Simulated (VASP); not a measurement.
# AlGa3N4 (R3m) in VASP: single point with LDA

Aim: the single point of AlGa3N4 with LDA.

Everything below comes from runs of VASP 6.6.1. Logs are shortened: lines on timing, memory, paths and dates and some standing lists are left out, and cuts for length are marked.

## (1) The cell of the first run

It takes space group R3m (No. 160, trigonal). The conventional cell has a = 6.187 Å, b = 6.187 Å, c = 7.846 Å, α = 90.00°, β = 90.00°, γ = 120.00°. Within 2.5 Å of Al (site symmetry 3m) lie 4 N at 1.87 to 1.92 Å. Within 2.5 Å of Ga (site symmetry m) lie 4 N at 1.91 to 1.97 Å. Within 2.5 Å of N (site symmetry m) lie 1 Al at 1.87 Å and 3 Ga at 1.91 to 1.97 Å. Within 2.5 Å of N (site symmetry 3m) lie 3 Ga at 1.92 Å and 1 Al at 1.92 Å.

## (2) Single point, LDA

The input, INCAR:

```
SYSTEM = AlGa3N4
PREC = Accurate ; ENCUT = 1330
EDIFF = 1E-6 ; ISMEAR = 0
SIGMA = 0.05 ; LREAL = .False.
LASPH = .True. ; NELM = 120
ALGO = Normal ; ISIF = 2
LWAVE = .False. ; LCHARG = .True.
GGA = CA ; LELF = .True.
LVHAR = .True. ; NBANDS = 41
GGA_COMPAT = .False.
```

The input, KPOINTS:

```
regular mesh
0
Gamma
  6 6 6
  0 0 0
```

The input, POSCAR:

```
AlGa3N4
1.0
    4.4267521656      0.0515716627      0.0515716627
    0.0515716627      4.4267521656      0.0515716627
    0.0515716627      0.0515716627      4.4267521656
Al Ga N
1 3 4
Direct
    0.0000000000      0.0000000000      0.0000000000
    0.5000000000      0.5000000000      0.0000000000
    0.5000000000      0.0000000000      0.5000000000
    0.0000000000      0.5000000000      0.5000000000
    0.7548078379      0.7548078379      0.2451921621
    0.7548078379      0.2451921621      0.7548078379
    0.2451921621      0.7548078379      0.7548078379
    0.2451921621      0.2451921621      0.2451921621
```

Potentials or basis: VASP PAW LDA potentials, release 64 (Al, Ga_d, N_h).

Launch:

```console
$ cat potpaw_LDA.64/Al/POTCAR potpaw_LDA.64/Ga_d/POTCAR potpaw_LDA.64/N_h/POTCAR > POTCAR
$ mpirun -np 1 vasp_std > vasp.out
```

OUTCAR:

```text
SYSTEM = AlGa3N4
   PREC = Accurate
   ENCUT = 1330
   EDIFF = 1E-6
   ISMEAR = 0
   LREAL = .False.
   LASPH = .True.
   NELM = 120
   ISIF = 2
   GGA = CA

 ion  position               nearest neighbor table
   1  0.000  0.000  0.000-   5 1.87   6 1.87   7 1.87   8 1.92   3 3.09   4 3.09   2 3.09   4 3.09
                             2 3.09   3 3.09
   2  0.500  0.500  0.000-   6 1.91   7 1.91   8 1.92   5 1.97   1 3.09   1 3.09
   3  0.500  0.000  0.500-   7 1.91   5 1.91   8 1.92   6 1.97   1 3.09   1 3.09
   4  0.000  0.500  0.500-   6 1.91   5 1.91   8 1.92   7 1.97   1 3.09   1 3.09
   5  0.755  0.755  0.245-   1 1.87   3 1.91   4 1.91   2 1.97
   6  0.755  0.245  0.755-   1 1.87   2 1.91   4 1.91   3 1.97
   7  0.245  0.755  0.755-   1 1.87   2 1.91   3 1.91   4 1.97
   8  0.245  0.245  0.245-   2 1.92   3 1.92   4 1.92   1 1.92

  LATTYP: Found a trigonal (rhomboedric) cell.
 ALAT       =     4.4273529347
 COS(alpha) =     0.0234293627

  Lattice vectors:

 A1 = (   4.4267521656,   0.0515716627,   0.0515716627)
 A2 = (   0.0515716627,   4.4267521656,   0.0515716627)
 A3 = (   0.0515716627,   0.0515716627,   4.4267521656)

Analysis of symmetry for initial positions (statically):
=====================================================================
 Subroutine PRICEL returns:
 Original cell was already a primitive cell.

 Routine SETGRP: Setting up the symmetry group for a
 trigonal (rhombohedral) supercell.

 Subroutine GETGRP returns: Found  6 space group operations
 (whereof  6 operations were pure point group operations)
 out of a pool of 12 trial point group operations.

The static configuration has the point symmetry C_3v.

Analysis of symmetry for dynamics (positions and initial velocities):
=====================================================================
 Subroutine PRICEL returns:
 Original cell was already a primitive cell.

 Routine SETGRP: Setting up the symmetry group for a
 trigonal (rhombohedral) supercell.

 Subroutine GETGRP returns: Found  6 space group operations
 (whereof  6 operations were pure point group operations)
 out of a pool of 12 trial point group operations.

The dynamic configuration has the point symmetry C_3v.

 Subroutine INISYM returns: Found  6 space group operations
 (whereof  6 operations are pure point group operations),
 and found     1 'primitive' translations

[... 104 lines left out ...]
   ENCUT  = 1330.0 eV  97.75 Ry    9.89 a.u.  13.17 13.17 13.17*2*pi/ulx,y,z
   NELM   =    120;   NELMIN=  2; NELMDL= -5     # of ELM steps
   EDIFF  = 0.1E-05   stopping-criterion for ELM
   LREAL  =      F    real-space projection
   EDIFFG = 0.1E-04   stopping-criterion for IOM
   NSW    =      0    number of steps for IOM
   IBRION =     -1    ionic relax: 0-MD 1-quasi-New 2-CG
   NFREE  =      0    steps in history (QN), initial steepest desc. (CG)
   ISIF   =      2    stress and relaxation
   ISYM   =      2    0-nonsym 1-usesym 2-fastsym
   POTIM  = 0.5000    time-step for ionic-motion
   TEBEG  =    0.0;   TEEND  =   0.0 temperature during run
   PSTRESS=    0.0 pullay stress
   NELECT =      62.0000    total number of electrons
   NUPDOWN=      -1.0000    fix difference up-down
   EMIN   =  10.00;   EMAX   =-10.00  energy-range for DOS
   EFERMI =   0.00;   METHOD = LEGACY
   ISMEAR =     0;   SIGMA  =   0.05  broadening in eV -4-tet -1-fermi 0-gaus
   EFERMI_NEDOS =   21; number of points for ismear=-14 and -15
   IALGO  =     38    algorithm
   IMIX   =      4    mixing-type and parameters
     AMIX     =   0.40;   BMIX     =  1.00
     AMIX_MAG =   1.60;   BMIX_MAG =  1.00
  volume/ion in A,a.u.               =      10.84        73.15
  Fermi-wavevector in a.u.,A,eV,Ry     =   1.463902  2.766374 29.157410  2.143009
  Thomas-Fermi vector in A             =   2.579942
   LORBIT       =      0    0 simple, 1 ext, 2 COOP (PROOUT), +10 PAW based schemes
   GGA     = CA    functional components
   LHFCALC =     F    Hartree Fock is set to
   AEXX    =    0.0000 exact exchange contribution
   IVDW    =     0    specifies the selected vdW correction
   LEPSILON=     F    determine dielectric tensor
   LRPA    =     F    only Hartree local field effects (RPA)
 non-spin polarized calculation
 Gauss-broadening in eV      SIGMA  =   0.05
  energy-cutoff  :     1330.00
  volume of cell :       86.71
 maximum number of plane-waves:      9580
 NGX is ok and might be reduce to    54

 number of electron      62.0000008 magnetization

 Free energy of the ion-electron system (eV)
  ---------------------------------------------------
  ext. energy  EPLUGINS =         0.00000000
  ---------------------------------------------------
  free energy    TOTEN  =       -58.12078741 eV

  energy without entropy =      -58.12078741  energy(sigma->0) =      -58.12078741

 E-fermi :   6.1056     XC(G=0): -12.0983

 val. band max:        5.8667531821   @ k =   0.0000   0.0000   0.0000
 cond. band min:       8.3550670699   @ k =   0.0000   0.0000   0.0000
 fundamental gap:      2.4883138877
 Fermi energy:         6.1056046671

 k-point     1 :       0.0000    0.0000    0.0000
  band No.  band energies     occupation
      1      -9.9764      2.00000
      2      -8.7206      2.00000
      3      -8.6631      2.00000
      4      -8.6631      2.00000
      5      -7.4758      2.00000
      6      -7.4482      2.00000
[... 1045 lines left out ...]
     40      15.8788      0.00000
     41      16.1823      0.00000

 [... further k-points ...]
[... 5 lines left out ...]
  --------------------------------------------------------------------------------------
  -------------------------------------------------------------------------------------
  Total        0.7637814      0.7637814      0.7637814     -2.6199313     -2.6199313     -2.6199313
  in kB       14.1123565     14.1123565     14.1123565    -48.4083574    -48.4083574    -48.4083574
  external PRESSURE =      14.1123565 kB  Pullay stress =       0.0000000 kB

 VOLUME and BASIS-vectors are now :
 -----------------------------------------------------------------------------
  energy-cutoff  :     1330.00
  volume of cell :       86.71
      direct lattice vectors                 reciprocal lattice vectors
     4.426752166  0.051571663  0.051571663     0.225959881 -0.002602118 -0.002602118
     0.051571663  4.426752166  0.051571663    -0.002602118  0.225959881 -0.002602118
     0.051571663  0.051571663  4.426752166    -0.002602118 -0.002602118  0.225959881

 POSITION                                       TOTAL-FORCE (eV/Angst)
 -----------------------------------------------------------------------------------
      0.00000      0.00000      0.00000         0.189709      0.189709      0.189709
      2.23916      2.23916      0.05157         0.195420      0.195420      0.183278
      2.23916      0.05157      2.23916         0.195420      0.183278      0.195420
      0.05157      2.23916      2.23916         0.183278      0.195420      0.195420
      3.39292      3.39292      1.16326        -0.171778     -0.171778     -0.189227
      3.39292      1.16326      3.39292        -0.171778     -0.189227     -0.171778
      1.16326      3.39292      3.39292        -0.189227     -0.171778     -0.171778
      1.11069      1.11069      1.11069        -0.231043     -0.231043     -0.231043
 -----------------------------------------------------------------------------------
    total drift:                               -0.000067     -0.000067     -0.000067

  FREE ENERGIE OF THE ION-ELECTRON SYSTEM (eV)
  ---------------------------------------------------
  free  energy   TOTEN  =       -58.1207874136 eV

  energy  without entropy=      -58.1207874136  energy(sigma->0) =      -58.12078741
```

OSZICAR:

```text
N       E                     dE             d eps       ncg     rms          rms(c)
DAV:   1     0.930200782711E+03    0.93020E+03   -0.48401E+04  3016   0.459E+03
DAV:   2     0.153335802770E+03   -0.77686E+03   -0.72637E+03  2624   0.104E+03
DAV:   3    -0.426968455153E+02   -0.19603E+03   -0.18529E+03  3177   0.300E+02
DAV:   4    -0.657618398285E+02   -0.23065E+02   -0.22627E+02  3449   0.917E+01
DAV:   5    -0.670002849795E+02   -0.12384E+01   -0.12340E+01  3576   0.202E+01    0.158E+01
DAV:   6    -0.580575711117E+02    0.89427E+01   -0.25165E+01  5062   0.604E+01    0.417E+00
DAV:   7    -0.582387926693E+02   -0.18122E+00   -0.42959E+00  3144   0.110E+01    0.292E+00
DAV:   8    -0.581559081025E+02    0.82885E-01   -0.55321E-01  4254   0.729E+00    0.109E+00
DAV:   9    -0.581199074120E+02    0.36001E-01   -0.14838E-01  4408   0.496E+00    0.191E-01
DAV:  10    -0.581209349679E+02   -0.10276E-02   -0.23871E-02  3484   0.805E-01    0.132E-01
DAV:  11    -0.581208411637E+02    0.93804E-04   -0.13664E-03  3607   0.278E-01    0.636E-02
DAV:  12    -0.581207863459E+02    0.54818E-04   -0.24290E-04  3972   0.919E-02    0.170E-02
DAV:  13    -0.581207881566E+02   -0.18107E-05   -0.51539E-05  3990   0.457E-02    0.760E-03
DAV:  14    -0.581207874136E+02    0.74305E-06   -0.75284E-06  2977   0.180E-02
   1 F= -.58120787E+02 E0= -.58120787E+02  d E =-.320948E-13
```

stdout:

```text
POSCAR found type information on POSCAR AlGaN
 POSCAR found :  3 types and       8 ions
 scaLAPACK will be used
 LDA part: xc-table for (Slater(with rela. corr.)+CA(PZ))
 , standard interpolation
 POSCAR, INCAR and KPOINTS ok, starting setup
 FFT: planning ... GRIDC
 FFT: planning ... GRID_SOFT
 FFT: planning ... GRID
 WAVECAR not read
 entering main loop
```

Run time: 5.9 min. Hardware: 1 thread of Intel Xeon 6975P-C (Granite Rapids), shared host; peak memory 0.56 GiB.

What came out:

```
Free energy            : -58.1208 eV
Pressure               : 1.4 GPa
Largest force          : 0.400 eV/Å
Band gap on the k mesh : 2.49 eV
```

Forces on the atoms (eV/Å):
```
Al   0.190  0.190  0.190
Ga   0.195  0.195  0.183
Ga   0.195  0.183  0.195
Ga   0.183  0.195  0.195
N   -0.172 -0.172 -0.189
N   -0.172 -0.189 -0.172
N   -0.189 -0.172 -0.172
N   -0.231 -0.231 -0.231
```

Stress tensor (GPa, compression positive):
```
 1.41 -4.84 -4.84
-4.84  1.41 -4.84
-4.84 -4.84  1.41
```
